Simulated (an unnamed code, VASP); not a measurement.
## One calculation of BP, two programs

INCAR

```
SYSTEM = BP
  ALGO = Normal
  EDIFF = 1E-7
  EDIFFG = -0.04
  ENCUT = 1230
  GGA = PE
  GGA_COMPAT = .FALSE.
  IBRION = 2
  ISIF = 3
  ISMEAR = 0
  LASPH = .TRUE.
  LCHARG = .FALSE.
  LREAL = .FALSE.
  LWAVE = .FALSE.
  NELM = 120
  NELMIN = 4
  NSW = 90
  PREC = Accurate
  SIGMA = 0.1
```

Contents of KPOINTS:

```
k-points
0
G
  6 6 4
  0 0 0
```

Contents of POSCAR:

```
BP
1.0
    1.9433194169     -2.9377050611      0.0000000000
    1.9433194169      2.9377050611      0.0000000000
    0.0000000000      0.0000000000      4.5806902925
B P
2 2
Direct
    0.6666666667      0.6666666667      0.5000000000
    0.3333333333      0.3333333333      0.5000000000
    0.8376387576      0.1623612424      0.0000000000
    0.1623612424      0.8376387576      0.0000000000
```

Input for the unnamed code:

```yaml
crystal:
  lattice:
    - [1.9433194169, -2.9377050611, 0.0]
    - [1.9433194169, 2.9377050611, 0.0]
    - [0.0, 0.0, 4.5806902925]
  atoms:
    - { symbol: B, position: [0.6666666667, 0.6666666667, 0.5] }
    - { symbol: B, position: [0.3333333333, 0.3333333333, 0.5] }
    - { symbol: P, position: [0.8376387576, 0.1623612424, 0.0] }
    - { symbol: P, position: [0.1623612424, 0.8376387576, 0.0] }
basis:
  ecutwfc: 420
kpoints:
  mp_grid: { grid: [6, 6, 4] }
hamiltonian:
  xc: pbe
scf:
  occupations: { method: gaussian, width: 0.1 }
  lower_state_search: "off"
output:
  forces: true
  stress: true
  eigenvalues: true
relax:
  adjacent_minimum: "off"
  f_tol: 0.04
  max_steps: 70
  cell: { stress_tol: 0.4 }
```

Alike in both runs: task relaxation of cell and atoms; functional PBE; k mesh 6 × 6 × 4; occupations gaussian, width 0.1 eV; no spin polarisation.

|  | VASP | unnamed code |
| --- | --- | --- |
| version | VASP 6.6.1 | unnamed code |
| potentials or method | VASP PAW PBE potentials, release 64 (B_h, P) | scalar-relativistic, plane waves, PAW |
| plane-wave cutoff (eV) | 1230 | 420 |
| valence electrons in the cell | 16 | 16 |

The unnamed code gave:

| Item | Value |
| --- | --- |
| gap on the k mesh at the Fermi level, each at its own relaxed structure (eV) | none |
| relaxed volume (Å³/atom) | 13.62 |
| relaxed length of the cell vector where the two differ most in proportion (Å) | 3.565 |

Question: What did VASP give for the same quantities?

Answer: gap on the k mesh at the Fermi level, each at its own relaxed structure (eV): none; relaxed volume (Å³/atom): 11.98; relaxed length of the cell vector where the two differ most in proportion (Å): 2.881.

A gap of «none» marks a metal or a gap that the smearing closes. One of these differences is far larger than is usual between the two programs; its cause wasn't traced.

How long it took:

|  | unnamed code | VASP |
| --- | --- | --- |
| wall time | 55 s | not given |
| run on | 1 thread | 1 core |
| processor | Arm Neoverse V1 | AMD EPYC 7R13 (Zen 3) |
| launch command | `dft run input.yaml --threads 1 --pin off --max-ram 2560MiB --backend cpu --events-out ev --progress --plain --runs-dir out` | `mpirun -np 1 vasp_std > vasp.out` |

Each run was timed once on a shared host, so it is rough. The unnamed code's time covers its whole relaxation, of 27 steps. The unnamed code was a development build.
